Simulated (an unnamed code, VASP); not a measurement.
**Al: VASP beside the unnamed code**

Contents of INCAR:

```
PREC = Accurate ; ENCUT = 520
EDIFF = 1E-6 ; ISMEAR = 0
SIGMA = 0.15 ; LREAL = False
LASPH = True ; NELM = 100
ALGO = Fast ; ISIF = 2
LWAVE = False ; LCHARG = False
GGA = PE ; NBANDS = 22
```

KPOINTS

```
regular mesh
0
Gamma
  10 10 10
```

File POSCAR:

```
Al
1.0
    3.2349246271     -3.2349246271     -3.2349246271
   -3.2349246271      3.2349246271     -3.2349246271
    3.2349246271      3.2349246271      3.2349246271
Al
8
Direct
    0.3176155342      0.4270462137     -0.2553382521
    0.5000000000      0.0000000000      0.0000000000
    0.0000000000      0.5000000000      0.0000000000
    0.0000000000      0.0000000000      0.0000000000
    0.5000000000      0.5000000000      0.5000000000
    0.5000000000      0.0000000000      0.5000000000
    0.0000000000      0.5000000000      0.5000000000
    0.0000000000      0.0000000000      0.5000000000
```

Input for the unnamed code:

```yaml
crystal:
  lattice:
    - [3.2349246271, -3.2349246271, -3.2349246271]
    - [-3.2349246271, 3.2349246271, -3.2349246271]
    - [3.2349246271, 3.2349246271, 3.2349246271]
  atoms:
    - { symbol: Al, position: [0.3176155342, 0.4270462137, -0.2553382521] }
    - { symbol: Al, position: [0.5, 0.0, 0.0] }
    - { symbol: Al, position: [0.0, 0.5, 0.0] }
    - { symbol: Al, position: [0.0, 0.0, 0.0] }
    - { symbol: Al, position: [0.5, 0.5, 0.5] }
    - { symbol: Al, position: [0.5, 0.0, 0.5] }
    - { symbol: Al, position: [0.0, 0.5, 0.5] }
    - { symbol: Al, position: [0.0, 0.0, 0.5] }
basis:
  ecutwfc: 420
kpoints:
  mp_grid: { grid: [10, 10, 10] }
hamiltonian:
  xc: pbe
  pseudopotentials: { kind: paw, paw: { folder: soft_1 } }
scf:
  occupations: { method: gaussian, width: 0.15 }
output:
  forces: true
  stress: true
  eigenvalues: true
  write_density: true
  write_potential: true
  elf: true
  volumetric_format: npy
```

Alike in both runs: task single point; functional PBE; k mesh 10 × 10 × 10; occupations gaussian, width 0.15 eV; no spin polarisation.

|  | VASP | unnamed code |
| --- | --- | --- |
| version | VASP 6.6.1 | unnamed code |
| potentials or method | VASP PAW PBE potentials, release 64 (Al) | scalar-relativistic, plane waves, PAW |
| plane-wave cutoff (eV) | 520 | 420 |
| valence electrons in the cell | 24 | 24 |

|  | VASP | unnamed code | unnamed code less VASP |
| --- | --- | --- | --- |
| gap on the k mesh at the Fermi level (eV) | none | none | - |
| pressure (GPa) | 15.0 | 15.0 | -0.04 |
| traceless stress, the component that is largest in VASP (GPa) | 6.24 | 6.23 | -0.012 |
| rms of the force components (eV/Å) | 3.266 | 3.260 | -0.0065 |

Atom by atom the forces differ by 0.007 eV/Å (rms over components). A gap of «none» marks a metal or a gap that the smearing closes.

Run times:

- unnamed code: 22 s of wall time on 4 threads of an AMD EPYC 7R43 (Zen 3), started by `dft run input.yaml --threads 4 --pin off --max-ram 8192MiB --backend cpu --events-out ev --progress --plain --runs-dir out`.

Each run was timed once on a shared host, so it is rough. A time includes anything else that the run computed. The unnamed code was a development build. These times show the scale of the cost.
